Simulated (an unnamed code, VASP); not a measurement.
# Two plane-wave programs on SiC

Contents of INCAR:

```
SYSTEM = SiC
ALGO = Normal
EDIFF = 1E-6
ENCUT = 520
GGA = PE
ISIF = 2
ISMEAR = 0
LASPH = .TRUE.
LCHARG = .FALSE.
LREAL = .FALSE.
LWAVE = .FALSE.
NBANDS = 36
NELM = 100
PREC = Accurate
SIGMA = 0.05
```

Contents of KPOINTS:

```
k-points
0
G
  12 12 2
  0 0 0
```

Contents of POSCAR:

```
SiC
1.0
    3.1206255779      0.0000000000      0.0000000000
   -1.5603127889      2.7025410261      0.0000000000
    0.0000000000      0.0000000000     15.3123634084
Si C
6 6
Direct
    0.0000000000      0.0000000000      0.1250412046
    0.0000000000      0.0000000000      0.6250387132
    0.3333333333      0.6666666667      0.2918647478
    0.6666666667      0.3333333333      0.7917698400
    0.3333333333      0.6666666667      0.9583511446
    0.6666666667      0.3333333333      0.4582680052
    0.0000000000      0.0000000000      0.9977393199
    0.0000000000      0.0000000000      0.5016375659
    0.3333333333      0.6666666667      0.1686482863
    0.6666666667      0.3333333333      0.6650107867
    0.3333333333      0.6666666667      0.8351935973
    0.6666666667      0.3333333333      0.3314367883
```

Input for the unnamed code:

```yaml
crystal:
  lattice:
    - [3.1206255779, 0.0, 0.0]
    - [-1.5603127889, 2.7025410261, 0.0]
    - [0.0, 0.0, 15.3123634084]
  atoms:
    - { symbol: Si, position: [0.0, 0.0, 0.1250412046] }
    - { symbol: Si, position: [0.0, 0.0, 0.6250387132] }
    - { symbol: Si, position: [0.3333333333, 0.6666666667, 0.2918647478] }
    - { symbol: Si, position: [0.6666666667, 0.3333333333, 0.79176984] }
    - { symbol: Si, position: [0.3333333333, 0.6666666667, 0.9583511446] }
    - { symbol: Si, position: [0.6666666667, 0.3333333333, 0.4582680052] }
    - { symbol: C, position: [0.0, 0.0, 0.9977393199] }
    - { symbol: C, position: [0.0, 0.0, 0.5016375659] }
    - { symbol: C, position: [0.3333333333, 0.6666666667, 0.1686482863] }
    - { symbol: C, position: [0.6666666667, 0.3333333333, 0.6650107867] }
    - { symbol: C, position: [0.3333333333, 0.6666666667, 0.8351935973] }
    - { symbol: C, position: [0.6666666667, 0.3333333333, 0.3314367883] }
basis:
  ecutwfc: 520.0
kpoints:
  mp_grid: { grid: [12, 12, 2] }
hamiltonian:
  xc: pbe
  pseudopotentials: { kind: paw, paw: { folder: soft_1 } }
scf:
  occupations: { method: gaussian, width: 0.05 }
output:
  forces: true
  stress: true
  eigenvalues: true
```

Change from the starting cell: mode 32 frozen in at -0.030 Å, equal normal strain along x, y and z +0.0083.

Alike in both runs: task single point; functional PBE; k mesh 12 × 12 × 2; occupations gaussian, width 0.05 eV; no spin polarisation.

|  | VASP | unnamed code |
| --- | --- | --- |
| version | VASP 6.6.1 | unnamed code |
| potentials or method | VASP PAW PBE potentials, release 64 (Si, C) | scalar-relativistic, plane waves, PAW |
| plane-wave cutoff (eV) | 520 | 520 |
| valence electrons in the cell | 48 | 48 |

The unnamed code gave:

| Quantity | Value |
| --- | --- |
| gap on the k mesh at the Fermi level (eV) | 2.02 |
| least direct gap on the mesh (eV) | 3.12 |
| pressure (GPa) | -4.9 |
| traceless stress, the component that is largest in VASP (GPa) | 0.17 |
| rms of the force components (eV/Å) | 0.326 |

Q: Estimate VASP's values.

A: gap on the k mesh at the Fermi level (eV): 2.02; least direct gap on the mesh (eV): 3.11; pressure (GPa): -4.9; traceless stress, the component that is largest in VASP (GPa): 0.17; rms of the force components (eV/Å): 0.326.

Atom by atom the forces differ by 0.001 eV/Å (rms over components). With one functional, cell and mesh, what is left measures potentials, basis and numerics.

How long it took:

|  | unnamed code | VASP |
| --- | --- | --- |
| wall time | 11 s | not given |
| run on | 4 threads | 1 core |
| processor | Arm Neoverse N1 | Intel Xeon 6975P-C (Granite Rapids) |
| launch command | `dft run input.yaml --threads 4 --pin off --max-ram 8192MiB --backend cpu --events-out ev --progress --plain --runs-dir out` | `mpirun -np 1 vasp_std > vasp.out` |

Each time is that of a single run on a shared host, so it is rough. A run may also have computed things that aren't shown. The unnamed code was a development build. These times show the scale of the cost.
